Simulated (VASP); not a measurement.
# Ni (P6/mmm) in VASP: single point with PBEsol

Aim: the single point of Ni with PBEsol.

All numbers are computed with VASP 6.6.1; they aren't measurements. Logs are shortened: lines on timing, memory, paths and dates and some standing lists are left out, and cuts for length are marked.

## Step 1: The cell of the first run

The structure is hexagonal, space group P6/mmm (No. 191). The conventional cell has a = 2.381 Å, b = 2.381 Å, c = 2.319 Å, α = 90.00°, β = 90.00°, γ = 120.00°. Within 3.1 Å of Ni (site symmetry 6/mmm) lie 8 Ni at 2.32 to 2.38 Å.

This isn't the form of Ni at room conditions, which is fcc.

## Step 2: Single point, PBEsol, collinear spin, ferromagnetic start

Input file INCAR:

```
SYSTEM = Ni
ALGO = Normal ; EDIFF = 1E-6
ENCUT = 690 ; GGA = PS
GGA_COMPAT = .FALSE. ; ISIF = 2
ISMEAR = -1 ; ISPIN = 2
LASPH = .TRUE. ; LCHARG = .FALSE.
LMAXMIX = 4 ; LORBIT = 11
LREAL = .FALSE. ; LWAVE = .FALSE.
MAGMOM = 1 ; NBANDS = 19
NELM = 200 ; PREC = Accurate
SIGMA = 0.1
```

Input file KPOINTS:

```
k-points
0
G
  18 18 17
  0 0 0
```

Input file POSCAR:

```
Ni
1.0
    2.3809912302      0.0000000000      0.0000000000
   -1.1904956151      2.0619988915      0.0000000000
    0.0000000000      0.0000000000      2.3188707123
Ni
1
Direct
    0.0000000000      0.0000000000      0.0000000000
```

Potentials or basis: VASP PAW PBE potentials, release 64 (Ni_sv_GW).

Run with:

```
> cat potpaw_PBE.64/Ni_sv_GW/POTCAR > POTCAR
> mpirun -np 1 vasp_std > vasp.out
```

OUTCAR:

```text
SYSTEM = Ni
   EDIFF = 1E-6
   ENCUT = 690
   GGA = PS
   ISIF = 2
   ISMEAR = -1
   ISPIN = 2
   LASPH = .TRUE.
   LORBIT = 11
   LREAL = .FALSE.
   NELM = 200
   PREC = Accurate

 ion  position               nearest neighbor table
   1  0.000  0.000  0.000-

  LATTYP: Found a hexagonal cell.
 ALAT       =     2.3809912302
 C/A-ratio  =     0.9739098082

  Lattice vectors:

 A1 = (   2.3809912302,   0.0000000000,   0.0000000000)
 A2 = (  -1.1904956151,   2.0619988915,   0.0000000000)
 A3 = (   0.0000000000,   0.0000000000,   2.3188707123)

Analysis of symmetry for initial positions (statically):
=====================================================================
 Subroutine PRICEL returns:
 Original cell was already a primitive cell.

 Routine SETGRP: Setting up the symmetry group for a
 hexagonal supercell.

 Subroutine GETGRP returns: Found 24 space group operations
 (whereof 24 operations were pure point group operations)
 out of a pool of 24 trial point group operations.

The static configuration has the point symmetry D_6h.

Analysis of symmetry for dynamics (positions and initial velocities):
=====================================================================
 Subroutine PRICEL returns:
 Original cell was already a primitive cell.

 Routine SETGRP: Setting up the symmetry group for a
 hexagonal supercell.

 Subroutine GETGRP returns: Found 24 space group operations
 (whereof 24 operations were pure point group operations)
 out of a pool of 24 trial point group operations.

The dynamic configuration has the point symmetry D_6h.

Analysis of structural, dynamic, and magnetic symmetry:
=====================================================================
 Subroutine PRICEL returns:
 Original cell was already a primitive cell.

 Routine SETGRP: Setting up the symmetry group for a
 hexagonal supercell.

 Subroutine GETGRP returns: Found 24 space group operations
 (whereof 24 operations were pure point group operations)
 out of a pool of 24 trial point group operations.

The overall configuration has the point symmetry D_6h.

 Subroutine INISYM returns: Found 24 space group operations
 (whereof 24 operations are pure point group operations),
 and found     1 'primitive' translations

----------------------------------------------------------------------------------------

                                     Primitive cell

  volume of cell :      11.3847

  direct lattice vectors                    reciprocal lattice vectors
     2.380991230  0.000000000  0.000000000     0.419993147  0.242483157  0.000000000
    -1.190495615  2.061998892  0.000000000     0.000000000  0.484966313  0.000000000
     0.000000000  0.000000000  2.318870712     0.000000000  0.000000000  0.431244396

  length of vectors
     2.380991230  2.380991230  2.318870712     0.484966313  0.484966313  0.431244396

  position of ions in fractional coordinates (direct lattice)
     0.000000000  0.000000000  0.000000000

  ion indices of the primitive-cell ions
   primitive index   ion index
                 1           1

----------------------------------------------------------------------------------------

 KPOINTS: k-points

Automatic generation of k-mesh.
 Grid dimensions read from file:
 generate k-points for:   18   18   17

 Generating k-lattice:

  Cartesian coordinates                     Fractional coordinates (reciprocal lattice)
     0.023332953  0.013471286  0.000000000     0.055555556  0.000000000  0.000000000
     0.000000000  0.026942573  0.000000000     0.000000000  0.055555556  0.000000000
     0.000000000  0.000000000  0.025367317     0.000000000  0.000000000  0.058823529

  Length of vectors
     0.026942573  0.026942573  0.025367317

  Shift w.r.t. Gamma in fractional coordinates (k-lattice)
     0.000000000  0.000000000  0.000000000

 Subroutine IBZKPT returns following result:
 ===========================================

 Found    333 irreducible k-points:

 Following reciprocal coordinates:
            Coordinates               Weight
  0.000000  0.000000  0.000000      1.000000
  0.055556  0.000000  0.000000      6.000000
  0.111111  0.000000  0.000000      6.000000
  0.166667  0.000000  0.000000      6.000000
  0.222222  0.000000  0.000000      6.000000
  0.277778 -0.000000  0.000000      6.000000
[... 16 lines left out ...]
  0.333333  0.111111  0.000000     12.000000
  0.388889  0.111111  0.000000     12.000000
 [... further k-points ...]
   k-points           NKPTS =    333   k-points in BZ     NKDIM =    333   number of bands    NBANDS=     19
   number of dos      NEDOS =    301   number of ions     NIONS =      1
   total plane-waves  NPLWV =   8000
   dimension x,y,z NGX =    20 NGY =   20 NGZ =   20
   dimension x,y,z NGXF=    40 NGYF=   40 NGZF=   40
   ions per type =               1
   NGX,Y,Z   is equivalent  to a cutoff of  13.96, 13.96, 14.34 a.u.
   NGXF,Y,Z  is equivalent  to a cutoff of  27.93, 27.93, 28.68 a.u.
 SYSTEM =  Ni
   PREC   = accura    normal or accurate (medium, high low for compatibility)
   ISTART =      0    job   : 0-new  1-cont  2-samecut
   ICHARG =      2    charge: 1-file 2-atom 10-const
   ISPIN  =      2    spin polarized calculation?
   LNONCOLLINEAR =      F non collinear calculations
   LSORBIT =      F    spin-orbit coupling
   LASPH  =      T    aspherical Exc in radial PAW
   ENCUT  =  690.0 eV  50.71 Ry    7.12 a.u.   5.10  5.10  4.97*2*pi/ulx,y,z
   NELM   =    200;   NELMIN=  2; NELMDL= -5     # of ELM steps
   EDIFF  = 0.1E-05   stopping-criterion for ELM
   LREAL  =      F    real-space projection
   EDIFFG = 0.1E-04   stopping-criterion for IOM
   NSW    =      0    number of steps for IOM
   IBRION =     -1    ionic relax: 0-MD 1-quasi-New 2-CG
   NFREE  =      0    steps in history (QN), initial steepest desc. (CG)
   ISIF   =      2    stress and relaxation
   ISYM   =      2    0-nonsym 1-usesym 2-fastsym
   POTIM  = 0.5000    time-step for ionic-motion
   TEBEG  =    0.0;   TEEND  =   0.0 temperature during run
   PSTRESS=    0.0 pullay stress
   NELECT =      18.0000    total number of electrons
   NUPDOWN=      -1.0000    fix difference up-down
   EMIN   =  10.00;   EMAX   =-10.00  energy-range for DOS
   EFERMI =   0.00;   METHOD = LEGACY
   ISMEAR =    -1;   SIGMA  =   0.10  broadening in eV -4-tet -1-fermi 0-gaus
   EFERMI_NEDOS =   21; number of points for ismear=-14 and -15
   IALGO  =     38    algorithm
   IMIX   =      4    mixing-type and parameters
     AMIX     =   0.40;   BMIX     =  1.00
     AMIX_MAG =   1.60;   BMIX_MAG =  1.00
  volume/ion in A,a.u.               =      11.38        76.83
  Fermi-wavevector in a.u.,A,eV,Ry     =   1.907179  3.604045 49.488893  3.637331
  Thomas-Fermi vector in A             =   2.944758
   LORBIT       =     11    0 simple, 1 ext, 2 COOP (PROOUT), +10 PAW based schemes
   GGA     = PS    functional components
   LHFCALC =     F    Hartree Fock is set to
   AEXX    =    0.0000 exact exchange contribution
   IVDW    =     0    specifies the selected vdW correction
   LEPSILON=     F    determine dielectric tensor
   LRPA    =     F    only Hartree local field effects (RPA)
 spin polarized calculation
  energy-cutoff  :      690.00
  volume of cell :       11.38
 maximum number of plane-waves:       483
   NGX = 11   NGY = 11   NGZ =  9

 number of electron      17.9999983 magnetization       0.4108922

 Free energy of the ion-electron system (eV)
  ---------------------------------------------------
  ext. energy  EPLUGINS =         0.00000000
  ---------------------------------------------------
  free energy    TOTEN  =        -6.65901900 eV

  energy without entropy =       -6.59706278  energy(sigma->0) =       -6.62804089

 E-fermi :   7.0260     XC(G=0): -13.7217

 val. band max:        7.0248477980   @ k =   0.5000  -0.0000   0.2941
 cond. band min:       7.0260824939   @ k =   0.3889   0.2222   0.4118
 fundamental gap:      0.0012346959
 Fermi energy:         7.0260449638

 spin component 1

 k-point     1 :       0.0000    0.0000    0.0000
  band No.  band energies     occupation
      1     -96.0199      1.00000
      2     -56.4448      1.00000
      3     -56.4448      1.00000
      4     -56.3239      1.00000
      5      -1.6909      1.00000
      6       3.2510      1.00000
[... 11 lines left out ...]
     18      43.0717      0.00000
     19      55.0638      0.00000

 k-point     2 :       0.0556    0.0000    0.0000
  band No.  band energies     occupation
      1     -96.0192      1.00000
      2     -56.4534      1.00000
      3     -56.4470      1.00000
      4     -56.3233      1.00000
      5      -1.5726      1.00000
      6       3.2800      1.00000
[... 11 lines left out ...]
     18      43.8478      0.00000
     19      53.8188      0.00000

 k-point     3 :       0.1111    0.0000    0.0000
  band No.  band energies     occupation
      1     -96.0154      1.00000
      2     -56.4772      1.00000
      3     -56.4525      1.00000
      4     -56.3207      1.00000
      5      -1.2226      1.00000
      6       3.3624      1.00000
[... 11 lines left out ...]
     18      46.0074      0.00000
     19      51.4916      0.00000

 k-point     4 :       0.1667    0.0000    0.0000
  band No.  band energies     occupation
      1     -96.0101      1.00000
      2     -56.5139      1.00000
      3     -56.4615      1.00000
      4     -56.3168      1.00000
      5      -0.6578      1.00000
      6       3.4812      1.00000
[... 407 lines left out ...]
     18      44.3644      0.00000
     19      49.7120      0.00000

 k-point    23 :       0.3333    0.1111    0.0000
  band No.  band energies     occupation
      1     -95.9832      1.00000
      2     -56.6809      1.00000
      3     -56.5218      1.00000
      4     -56.2971      1.00000
      5       2.5184      1.00000
      6       3.7265      1.00000
[... 11 lines left out ...]
     18      45.4407      0.00000
     19      48.9599      0.00000

 k-point    24 :       0.3889    0.1111    0.0000
  band No.  band energies     occupation
      1     -95.9797      1.00000
      2     -56.7011      1.00000
      3     -56.5291      1.00000
      4     -56.2946      1.00000
      5       2.6654      1.00000
      6       3.8421      1.00000
[... 11 lines left out ...]
     18      46.3201      0.00000
     19      48.4992      0.00000

 [... further k-points ...]

 spin component 2

 k-point     1 :       0.0000    0.0000    0.0000
  band No.  band energies     occupation
      1     -95.4980      1.00000
      2     -55.9233      1.00000
      3     -55.9233      1.00000
      4     -55.8361      1.00000
      5      -1.6797      1.00000
      6       3.5999      1.00000
[... 11 lines left out ...]
     18      43.1310      0.00000
     19      55.0889      0.00000

 k-point     2 :       0.0556    0.0000    0.0000
  band No.  band energies     occupation
      1     -95.4972      1.00000
      2     -55.9321      1.00000
      3     -55.9255      1.00000
      4     -55.8354      1.00000
      5      -1.5613      1.00000
      6       3.6296      1.00000
[... 11 lines left out ...]
     18      43.9103      0.00000
     19      54.0445      0.00000

 k-point     3 :       0.1111    0.0000    0.0000
  band No.  band energies     occupation
      1     -95.4934      1.00000
      2     -55.9564      1.00000
      3     -55.9312      1.00000
      4     -55.8328      1.00000
      5      -1.2109      1.00000
      6       3.7140      1.00000
[... 11 lines left out ...]
     18      46.0756      0.00000
     19      51.4987      0.00000

 k-point     4 :       0.1667    0.0000    0.0000
  band No.  band energies     occupation
      1     -95.4880      1.00000
      2     -55.9938      1.00000
      3     -55.9403      1.00000
      4     -55.8289      1.00000
      5      -0.6441      1.00000
      6       3.8360      1.00000
[... 407 lines left out ...]
     18      44.4072      0.00000
     19      49.8280      0.00000

 k-point    23 :       0.3333    0.1111    0.0000
  band No.  band energies     occupation
      1     -95.4606      1.00000
      2     -56.1643      1.00000
      3     -56.0018      1.00000
      4     -55.8087      1.00000
      5       2.7085      1.00000
      6       4.0714      1.00000
[... 11 lines left out ...]
     18      45.4972      0.00000
     19      49.0674      0.00000

 k-point    24 :       0.3889    0.1111    0.0000
  band No.  band energies     occupation
      1     -95.4571      1.00000
      2     -56.1849      1.00000
      3     -56.0092      1.00000
      4     -55.8062      1.00000
      5       2.9260      1.00000
      6       4.1898      1.00000
[... 11 lines left out ...]
     18      46.3724      0.00000
     19      48.6009      0.00000

 [... further k-points ...]

------------------------ aborting loop because EDIFF is reached ----------------------------------------

  FORCE on cell =-STRESS in cart. coord.  units (eV):
  Direction    XX          YY          ZZ          XY          YZ          ZX
  --------------------------------------------------------------------------------------
  -------------------------------------------------------------------------------------
  Total       -0.2190135     -0.2190135     -0.2165454     -0.0000000      0.0000000      0.0000000
  in kB      -30.8218435    -30.8218435    -30.4745170     -0.0000000      0.0000000      0.0000000
  external PRESSURE =     -30.7060680 kB  Pullay stress =       0.0000000 kB

 VOLUME and BASIS-vectors are now :
 -----------------------------------------------------------------------------
  energy-cutoff  :      690.00
  volume of cell :       11.38
      direct lattice vectors                 reciprocal lattice vectors
     2.380991230  0.000000000  0.000000000     0.419993147  0.242483157  0.000000000
    -1.190495615  2.061998892  0.000000000     0.000000000  0.484966313  0.000000000
     0.000000000  0.000000000  2.318870712     0.000000000  0.000000000  0.431244396

 POSITION                                       TOTAL-FORCE (eV/Angst)
 -----------------------------------------------------------------------------------
      0.00000      0.00000      0.00000         0.000000      0.000000      0.000000
 -----------------------------------------------------------------------------------
    total drift:                               -0.000000      0.000000      0.000000

  FREE ENERGIE OF THE ION-ELECTRON SYSTEM (eV)
  ---------------------------------------------------
  free  energy   TOTEN  =        -6.6590190016 eV

  energy  without entropy=       -6.5970627812  energy(sigma->0) =       -6.62804089

 total charge

# of ion       s       p       d       f       tot
--------------------------------------------------
    1        2.257   6.276   7.832   0.006  16.370

 magnetization (x)

# of ion       s       p       d       f       tot
--------------------------------------------------
    1       -0.000  -0.004   0.431  -0.000   0.426
```

Run time: 2.1 min. Hardware: 1 thread of Intel Xeon Platinum 8488C (Sapphire Rapids), shared host; peak memory 0.29 GiB.

Results:

```yaml
Free_energy: -6.6590 eV
Pressure: -3.1 GPa
Net_moment: 0.41 μB per cell
Site_moments: Ni +0.43 μB
Valence_electrons_inside_the_program's_atomic_spheres: Ni 16.37
```

Levels at points of the mesh, in eV from the Fermi level:
Spin up:
```
           k point  band 7  band 8  band 9  band 10  band 11  band 12
(0.00, 0.00, 0.00)   -2.14   -2.14   -0.19    -0.19    18.83    23.81
(0.50, 0.00, 0.00)   -1.41   -0.44   -0.25    -0.05     5.58    17.38
```
Spin down:
```csv
k point,band 6,band 7,band 8,band 9,band 10,band 11,band 12,band 13
"(0.00, 0.00, 0.00)",-3.43,-1.70,-1.70,0.29,0.29,18.86,23.75,23.99
"(0.50, 0.00, 0.00)",-2.81,-0.96,-0.26,0.04,0.45,5.84,17.42,23.04
```

Caveat: the cell stands under tension; the PAW data sets were made with another functional, which shifts forces and pressure a little.
